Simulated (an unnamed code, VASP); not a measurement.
One calculation of ZnO, two programs

```xyz
2
Lattice="0.0000 2.1252 2.1252 2.1252 0.0000 2.1252 2.1252 2.1252 0.0000" Properties=species:S:1:pos:R:3 pbc="T T T"
Zn    0.0000    0.0000    0.0000
O     2.1252    2.1252    2.1252
```

Alike in both runs: task single point; functional PBE; k mesh 11 × 11 × 11; occupations fermi-dirac, width 0.05 eV; no spin polarisation.

```csv
,VASP,unnamed code
version,VASP 6.6.1,unnamed code
potentials or method,"VASP PAW PBE potentials, release 64 (Zn, O_h)",unnamed-code PAW
plane-wave cutoff (eV),1340,420
valence electrons in the cell,18,18
```

|  | VASP | unnamed code | unnamed code less VASP |
| --- | --- | --- | --- |
| gap on the k mesh at the Fermi level (eV) | 1.00 | 1.03 | +0.031 |
| least direct gap on the mesh (eV) | 2.42 | 2.46 | +0.032 |
| pressure (GPa) | 11.5 | 10.5 | -1.06 |

Noted on the unnamed code's run: odd divisions of the mesh miss points on the zone boundary, where band edges often lie, so the gap on the mesh can be too wide.

How long it took:

- unnamed code: 1.1 s of wall time on 1 thread of an Intel Xeon Platinum 8259CL (Skylake/Cascade Lake), started by `dft run input.yaml --threads 1 --pin off --max-ram 2560MiB --backend cpu --events-out ev --progress --plain --runs-dir out`.

Each run was timed once on a host shared with other jobs, which can slow it. A time includes anything else that the run computed. The unnamed code was a development build. These times show the scale of the cost.
